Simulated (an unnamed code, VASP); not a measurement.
GaN in VASP and in the unnamed code

File INCAR:

```
SYSTEM = GaN
PREC = Accurate
ENCUT = 520
EDIFF = 1E-7
ISMEAR = -1
SIGMA = 0.05
LREAL = .False.
LASPH = .True.
NELM = 100
ALGO = Normal
ISIF = 2
LWAVE = .False.
LCHARG = .True.
GGA = CA
LELF = .True.
LVHAR = .True.
NBANDS = 46
```

The input KPOINTS:

```
Automatic mesh
0
Gamma
  10 10 3
  0 0 0
```

The input POSCAR:

```
GaN
1.0
    3.2537997090      0.0000000000      0.0000000000
   -1.6268998545      2.8178732069      0.0000000000
    0.0000000000      0.0000000000     10.4931298399
Ga N
4 4
Direct
    0.0000000000      0.0000000000      0.7858680000
    0.6666666667      0.3333333333      0.0373490000
    0.3333333333      0.6666666667      0.5373490000
    0.0000000000      0.0000000000      0.2858680000
    0.0000000000      0.0000000000      0.0930380000
    0.6666666667      0.3333333333      0.3437450000
    0.0000000000      0.0000000000      0.5930380000
    0.3333333333      0.6666666667      0.8437450000
```

The input input.yaml:

```yaml
crystal:
  lattice:
    - [3.253799709, 0.0, 0.0]
    - [-1.6268998545, 2.8178732069, 0.0]
    - [0.0, 0.0, 10.4931298399]
  atoms:
    - { symbol: Ga, position: [0.0, 0.0, 0.785868] }
    - { symbol: Ga, position: [0.6666666667, 0.3333333333, 0.037349] }
    - { symbol: Ga, position: [0.3333333333, 0.6666666667, 0.537349] }
    - { symbol: Ga, position: [0.0, 0.0, 0.285868] }
    - { symbol: "N", position: [0.0, 0.0, 0.093038] }
    - { symbol: "N", position: [0.6666666667, 0.3333333333, 0.343745] }
    - { symbol: "N", position: [0.0, 0.0, 0.593038] }
    - { symbol: "N", position: [0.3333333333, 0.6666666667, 0.843745] }
hamiltonian:
  xc: lda
  pseudopotentials: { kind: paw }
kpoints:
  mp_grid: { grid: [10, 10, 3] }
scf:
  occupations: { method: fermi_dirac, width: 0.05 }
output:
  forces: true
  stress: true
  eigenvalues: true
```

Alike in both runs: task single point; functional LDA; k mesh 10 × 10 × 3; occupations fermi-dirac, width 0.05 eV; no spin polarisation.

|  | VASP | unnamed code |
| --- | --- | --- |
| version | VASP 6.6.1 | unnamed code |
| potentials or method | VASP PAW LDA potentials, release 64 (Ga_d, N) | unnamed-code PAW |
| plane-wave cutoff (eV) | 520 | 420 |
| valence electrons in the cell | 72 | 72 |

VASP gave:

- gap on the k mesh at the Fermi level (eV): 0.55
- least direct gap on the mesh (eV): 0.55
- pressure (GPa): -15.6
- traceless stress, the component that is largest in VASP (GPa): 7.75
- rms of the force components (eV/Å): 0.111

Question: Estimate the unnamed code's values.

Answer: gap on the k mesh at the Fermi level (eV): 0.54; least direct gap on the mesh (eV): 0.54; pressure (GPa): -16.4; traceless stress, the component that is largest in VASP (GPa): 8.12; rms of the force components (eV/Å): 0.125.

LDA's correlation is that of Perdew and Zunger in VASP and of Perdew and Wang (1992) in the unnamed code. Atom by atom the forces differ by 0.017 eV/Å (rms over components).

Noted on the unnamed code's run: odd divisions of the mesh miss points on the zone boundary, where band edges often lie, so the gap on the mesh can be too wide.

How long it took:

|  | VASP | unnamed code |
| --- | --- | --- |
| wall time | not given | 3.1 s |
| run on | 1 core | 4 threads |
| processor | AMD EPYC 9R45 (Zen 5) | Arm Neoverse V1 |
| launch command | `mpirun -np 1 vasp_std > vasp.out` | `dft run input.yaml --threads 4 --pin off --max-ram 11264MiB --backend cpu --events-out ev --progress --plain --runs-dir out` |

Each time is that of a single run on a shared host, so it is rough. A run may also have computed things that aren't shown. The unnamed code was a development build. These times show the scale of the cost.
